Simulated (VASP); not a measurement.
A run of VASP 6.6.1 is set up as follows.

The input INCAR:

```
  PREC = Accurate
  ENCUT = 520
  EDIFF = 1E-6
  ISMEAR = 0
  SIGMA = 0.1
  LREAL = F
  LASPH = T
  NELM = 120
  ALGO = Normal
  ISIF = 2
  LWAVE = F
  LCHARG = F
  LDIPOL = T
  IDIPOL = 3
  DIPOL = 0.5 0.5 0.630
  GGA = PE
  IVDW = 12
  NBANDS = 24
  GGA_COMPAT = F
  NELMDL = -8
```

The input KPOINTS:

```
Automatic mesh
0
Gamma
  4 4 1
```

POSCAR

```
OsO4
1.0
    5.4313155572      0.0000000000      0.0000000000
    0.0000000000      5.4313155572      0.0000000000
    0.0000000000      0.0000000000     25.7468800919
Os O
1 4
Direct
    0.7667811759      0.7332421848      0.6293462059
    0.5396480739      0.4959940567      0.6093944274
    0.8551120762      0.6449367557      0.6898405925
    0.5293006321      0.9707071259      0.6107824495
    1.0039951083      0.9604205756      0.6093921790
```

Potentials or basis: VASP PAW PBE potentials, release 64 (Os, O).

Run with:

```sh
$ cat potpaw_PBE.64/Os/POTCAR potpaw_PBE.64/O/POTCAR > POTCAR
$ mpirun -np 1 vasp_std > vasp.out
```

Q: Estimate the gap between the frontier levels.

A: 0.34 eV (least direct gap 0.35 eV).

Q: Estimate the largest force.

A: 7.409 eV/Å.

Q: Estimate the dispersion energy per atom.

A: -0.043 eV.

Forces in eV/Å, atoms in the order of the input:
```
Os  -4.306  4.307 -4.219
O    3.799  1.458  0.101
O   -0.242  0.242  1.381
O    2.208 -2.208  2.635
O   -1.458 -3.800  0.102
```

Caveat: spin-orbit coupling is left out, which moves the levels of the heavy elements.

Cost: the PBE+D3(BJ) single point behind this (5 atoms in its input) took 6.5 min of wall time on one MPI rank of Intel Xeon 8481C. The host was shared with other jobs, which can slow a run.
